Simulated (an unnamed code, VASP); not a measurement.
**ScAl in VASP and in the unnamed code**

```
Sc Al
1.0
     0.00000    2.82699    2.82699
     2.82699    0.00000    2.82699
     2.82699    2.82699    0.00000
Sc Al
1 1
Direct
  0.50000 0.50000 0.50000
  0.00000 0.00000 0.00000
```

Change from the starting cell: species swapped into the NbC type (Fm-3m, No. 225).

Alike in both runs: functional PBE; k mesh 6 × 6 × 6; occupations gaussian, width 0.1 eV; no spin polarisation.

The unnamed code relaxed the structure, and its values are those at the end. VASP's run is a single point on that final structure, the one shown.

```csv
,VASP,unnamed code
version,VASP 6.6.1,unnamed code
potentials or method,"VASP PAW PBE potentials, release 64 (Sc_sv, Al)","scalar-relativistic, plane waves, PAW"
plane-wave cutoff (eV),520,420
valence electrons in the cell,14,14
```

```csv
,VASP,unnamed code,unnamed code less VASP
gap on the k mesh at the Fermi level (eV),none,none,-
pressure (GPa),0.2,0.2,-0.04
```

A gap of «none» marks a metal or a gap that the smearing closes. The functional is the same, so the differences come from potentials, cutoffs and numerics.

Time and hardware:

- unnamed code: 9.9 s of wall time on 1 thread of an Intel Xeon Platinum 8259CL (Skylake/Cascade Lake), started by `dft run input.yaml --threads 1 --pin off --max-ram 2560MiB --backend cpu --events-out ev --progress --plain --runs-dir out`.

Each run was timed once on a host shared with other jobs, which can slow it. The unnamed code's time covers its whole relaxation, of 9 steps. The unnamed code was a development build. These times show the scale of the cost.
